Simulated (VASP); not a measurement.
**Zr: single point with PBEsol**

Crystal: Zr.

```
Zr
1.0
     3.23200    0.00000    0.00000
    -1.61600    2.79899    0.00000
     0.00000    0.00000    5.14700
Zr
2
Direct
  0.33333 0.66667 0.25000
  0.66667 0.33333 0.75000
```

```json
{
  "Program": "VASP 6.6.1",
  "Task": "single point",
  "Functional": "PBEsol",
  "Potentials or basis": "VASP PAW PBE potentials, release 64 (Zr_sv)",
  "Cutoff": "500 eV",
  "k mesh": "12 × 12 × 7",
  "Occupations": "fermi-dirac, width 0.05 eV",
  "Spin": "no spin polarisation"
}
```

The pressure is -3.2 GPa. The band gap on the k mesh is zero (bands 12 and 13 overlap by 1.10 eV).

Stress tensor (GPa, compression positive):
```
-3.37  0.00  0.00
 0.00 -3.37  0.00
 0.00  0.00 -2.82
```

Levels at points of the mesh, in eV from the Fermi level:
```
           k point  band 10  band 11  band 12  band 13  band 14  band 15
(0.00, 0.00, 0.00)    -3.05     0.85     0.85     1.01     1.18     1.55
(0.50, 0.00, 0.00)    -2.52    -2.15    -0.21     0.52     0.78     1.46
```

It took 72 s on 1 thread of Intel(R) Xeon(R) Processor (Emerald Rapids), with other jobs on the host, peak memory 0.19 GiB.

Caveat: the cell stands under tension; the PAW data sets were made with another functional, which shifts forces and pressure a little.
